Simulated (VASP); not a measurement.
BaF2:

```xyz
3
Lattice="0.0000 3.1129 3.1129 3.1129 0.0000 3.1129 3.1129 3.1129 0.0000" Properties=species:S:1:pos:R:3 pbc="T T T"
Ba    0.0000    0.0000    0.0000
F     1.5564    1.5564    1.5564
F     4.6693    4.6693    4.6693
```

* Program: VASP 6.6.1
* Task: relaxation of cell and atoms
* Functional: PBEsol
* Potentials or basis: VASP PAW PBE potentials, release 64 (Ba_sv, F)
* Cutoff: 600 eV
* k mesh: 6 × 6 × 6
* Occupations: gaussian, width 0.02 eV
* Spin: no spin polarisation

At the start: pressure -1.4 GPa; volume 20.11 Å³/atom.

Question: How do energy, volume and symmetry change on relaxing?

Answer: Over 3 steps the energy falls by 2.1 meV/atom and the volume is 19.63 Å³/atom (-2.4 %); space group Fm-3m (No. 225, to 0.1 Å) before and after.

Step by step:
| step | energy change (eV) | largest force (eV/Å) | pressure (GPa) | volume (Å³) |
| --- | --- | --- | --- | --- |
| 1 | 0.0000 | 0.0000 | -1.39 | 60.33 |
| 2 | -0.0064 | 0.0000 | 0.07 | 58.81 |
| 3 | -0.0064 | 0.0000 | 0.00 | 58.88 |

Final structure:
```
CELL_PARAMETERS angstrom
0.00000 3.08781 3.08781
3.08781 0.00000 3.08781
3.08781 3.08781 0.00000
ATOMIC_POSITIONS crystal
Ba 0.00000 0.00000 0.00000
F 0.25000 0.25000 0.25000
F 0.75000 0.75000 0.75000
```

Caveat: the PAW data sets were made with another functional, which shifts forces and pressure a little.

Cost: the PBEsol cell relaxation behind this (3 atoms in its input) needed 25 s (wall time) on one MPI rank of AMD EPYC 9R45 (Zen 5). Launch command: `mpirun -np 1 vasp_std > vasp.out`. The host was shared, so the time is rough.
